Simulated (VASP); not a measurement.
Set up this calculation in VASP 6.6.1, as the native input.

```yaml
Task: single point
Functional: PBE
Potentials_or_basis: VASP PAW PBE potentials, release 64 (Os)
Cutoff: 520 eV
k_mesh: 22 × 22 × 1
Occupations: fermi-dirac, width 0.05 eV
Spin: collinear spin
Starting_moments: "[0.3] μB"
Dipole_correction: no
Further_INCAR_settings: ALGO = Normal; EDIFF = 1e-06; NBANDS = 14
```

The structure of Os lies in POSCAR:

```
Os
1.0
    2.7914065200      0.0000000000      0.0000000000
    0.0000000000      2.7914065200      0.0000000000
    0.0000000000      0.0000000000     14.0000000000
Os
1
Direct
    0.0000000000      0.0000000000      0.5000000000
```

These files were run (other wordings do the same):

INCAR

```
SYSTEM = Os
PREC = Accurate ; ENCUT = 520
EDIFF = 1E-6 ; ISMEAR = -1
SIGMA = 0.05 ; LREAL = .False.
LASPH = .True. ; NELM = 150
ALGO = Normal ; ISIF = 2
LWAVE = .False. ; LCHARG = .True.
ISPIN = 2 ; MAGMOM = 0.3
LORBIT = 11 ; LMAXMIX = 4
GGA = PE ; LELF = .True.
LVHAR = .True. ; NBANDS = 14
```

KPOINTS

```
regular mesh
0
Gamma
  22 22 1
  0 0 0
```

Potentials or basis: VASP PAW PBE potentials, release 64 (Os).

The run is started by

```bash
$ cat potpaw_PBE.64/Os/POTCAR > POTCAR
$ mpirun -np 1 vasp_std > vasp.out
```

Results of the run:

The net moment is 1.17 μB per cell and the site moments are Os +1.06 μB. The valence electrons inside the program's atomic spheres are Os 6.54.

Caveat: there is no dipole correction, which matters where the two faces differ.

Wall time 3.1 min on 1 thread of AMD EPYC 9R45 96-Core Processor (Zen 5), with other jobs on the host, peak memory 0.36 GiB.
